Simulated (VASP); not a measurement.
The system is Pb.

```
Pb
1.0
     0.00000    3.52780    3.52780
     3.52780    0.00000    3.52780
     3.52780    3.52780    0.00000
Pb
2
Cartesian
  0.0000 0.0000 0.0000
  1.7639 1.7639 1.7639
```

This isn't the form of Pb at room conditions, which is fcc.

Base run:

| Item | Value |
| --- | --- |
| Program | VASP 6.6.1 |
| Functional | r2SCAN |
| Potentials or basis | VASP PAW PBE potentials, release 64 (Pb_d) |
| Cutoff | 440 eV |
| k mesh | 9 × 9 × 9 |
| Occupations | fermi-dirac, width 0.05 eV |
| Spin | no spin polarisation |

Its results: band gap on the k mesh zero (bands 14 and 15 overlap by 1.06 eV); pressure -1.2 GPa.

Problem. The run is repeated on the same cell with these changes: functional from r2SCAN to PBEsol; cutoff from 440 eV to 400 eV. What comes out?

Solution. Band gap on the k mesh zero (bands 14 and 15 overlap by 1.01 eV); pressure -1.7 GPa.

Caveats: the PAW data sets were made with another functional, which shifts forces and pressure a little; spin-orbit coupling is left out, which moves the levels of the heavy elements.

Run times: of two timed runs behind this (inputs of 2 atoms), the shorter needed 62 s of wall time and the longer 4.1 min, on one MPI rank of Intel Xeon 8481C. Launch command: `mpirun -np 1 vasp_std > vasp.out`. The hosts were shared with other jobs.
